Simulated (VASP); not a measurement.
Wanted: the native input for a VASP 6.6.1 run.

- Task: single point
- Functional: r2SCAN
- Dispersion: D3(BJ)
- Potentials or basis: VASP PAW PBE potentials, release 64 (O_h)
- Cutoff: 1100 eV
- k mesh: 1 × 1 × 1
- Occupations: fermi-dirac, width 0.05 eV
- Spin: collinear spin, ferromagnetic start
- Starting moments: [1.0, 1.0, 1.0, 1.0, 1.0, 1.0, 1.0, 1.0, 1.0, 1.0, 1.0, 1.0, 1.0, 1.0, 1.0, 1.0, 1.0, 1.0, 1.0, 1.0] μB
- Dipole correction: no
- Further INCAR settings: LREAL = Auto; ALGO = Normal; EDIFF = 1e-06; NBANDS = 80

O:

```
O
1.0
     7.77498    0.00000    0.00000
     0.00000    7.77498    0.00000
     0.00000    0.00000    7.77498
O
20
Direct
  0.73072 0.57136 0.67238
  0.80510 0.49730 0.55805
  0.30033 0.00638 0.41782
  0.34323 0.89830 0.31464
  0.99858 0.32349 0.89764
  0.02521 0.17054 0.88799
  0.07856 0.74448 0.98680
  0.06939 0.73557 0.83223
  0.25259 0.40209 0.57675
  0.39753 0.39426 0.52146
  0.43727 0.12591 0.86802
  0.39391 0.97810 0.85030
  0.70145 0.99436 0.57452
  0.85039 0.95134 0.56774
  0.37381 0.48738 0.10890
  0.41715 0.51921 0.96320
  0.72725 0.74305 0.20688
  0.69337 0.82221 0.07775
  0.65727 0.23076 0.21827
  0.80517 0.19106 0.24324
```

The input as run:

POSCAR

```
O
1.0
    7.7749800000      0.0000000000      0.0000000000
    0.0000000000      7.7749800000      0.0000000000
    0.0000000000      0.0000000000      7.7749800000
O
20
Direct
    0.7307215578      0.5713594220      0.6723832208
    0.8050966330      0.4972985339      0.5580499126
    0.3003267974      0.0063761716      0.4178162981
    0.3432326622     -0.1017013853      0.3146446196
    0.9985824638      0.3234872750      0.8976350267
    1.0252104290      0.1705372214      0.8879936103
    0.0785633294      0.7444846615      0.9867981121
    0.0693884842      0.7355694818      0.8322262001
    0.2525887632      0.4020879927      0.5767468251
    0.3975330729      0.3942604718      0.5214607825
    0.4372731723      0.1259076257      0.8680153332
    0.3939134589     -0.0218981182      0.8503016744
    0.7014497618      0.9943604113      0.5745204727
    0.8503879069      0.9513356818      0.5677425797
    0.3738065455      0.4873799085      0.1089028850
    0.4171495376      0.5192055511     -0.0367989795
    0.7272455662      0.7430459102      0.2068810124
    0.6933667515      0.8222056056      0.0777465011
    0.6572659944      0.2307637911      0.2182685706
    0.8051682122      0.1910572865      0.2432409425
```

INCAR.step1

```
SYSTEM = O
ALGO = Normal ; EDIFF = 1E-5
ENCUT = 1100 ; GGA = PE
GGA_COMPAT = .False. ; ISMEAR = -1
ISPIN = 2 ; LASPH = .True.
LCHARG = .False. ; LREAL = Auto
LWAVE = .True. ; MAGMOM = 1 1 1 1 1 1 1 1 1 1 1 1 1 1 1 1 1 1 1 1
NBANDS = 80 ; NELM = 200
PREC = Accurate ; SIGMA = 0.05
```

INCAR.step2

```
SYSTEM = O
ALGO = Normal ; EDIFF = 1E-6
ENCUT = 1100 ; GGA_COMPAT = .False.
ISIF = 2 ; ISMEAR = -1
ISPIN = 2 ; ISTART = 1
IVDW = 12 ; LASPH = .True.
LCHARG = .False. ; LMIXTAU = .True.
LORBIT = 11 ; LREAL = Auto
LWAVE = .False. ; MAGMOM = 1 1 1 1 1 1 1 1 1 1 1 1 1 1 1 1 1 1 1 1
METAGGA = R2SCAN ; NBANDS = 80
NELM = 200 ; PREC = Accurate
SIGMA = 0.05 ; VDW_A1 = 0.49484001
VDW_A2 = 5.73083694 ; VDW_S6 = 1.0
VDW_S8 = 0.78981345
```

KPOINTS

```
k-points
0
Gamma
  1 1 1
  0 0 0
```

Potentials or basis: VASP PAW PBE potentials, release 64 (O_h).

The run is started by

```console
$ cat potpaw_PBE.64/O_h/POTCAR > POTCAR
$ cp INCAR.step1 INCAR
$ mpirun -np 1 vasp_gam > vasp.out
$ cp INCAR.step2 INCAR
$ mpirun -np 1 vasp_gam > vasp.out
```

It gave:

* Pressure: -0.3 GPa
* Largest force: 0.194 eV/Å
* Net moment: 20.00 μB per cell
* Site moments: O +0.65, +0.64 (each value once) μB
* Valence electrons inside the program's atomic spheres: O 3.32
* Dispersion energy per atom: -0.017 eV

Caveat: the k points lie up to 0.81 Å⁻¹ apart, too coarse for converged energies, forces and pressures; the PAW data sets were made with another functional, which shifts forces and pressure a little.

Wall time 28 min on 1 thread of Intel(R) Xeon(R) Platinum 8375C CPU @ 2.90GHz (Ice Lake), on a shared host, peak memory 1.8 GiB.
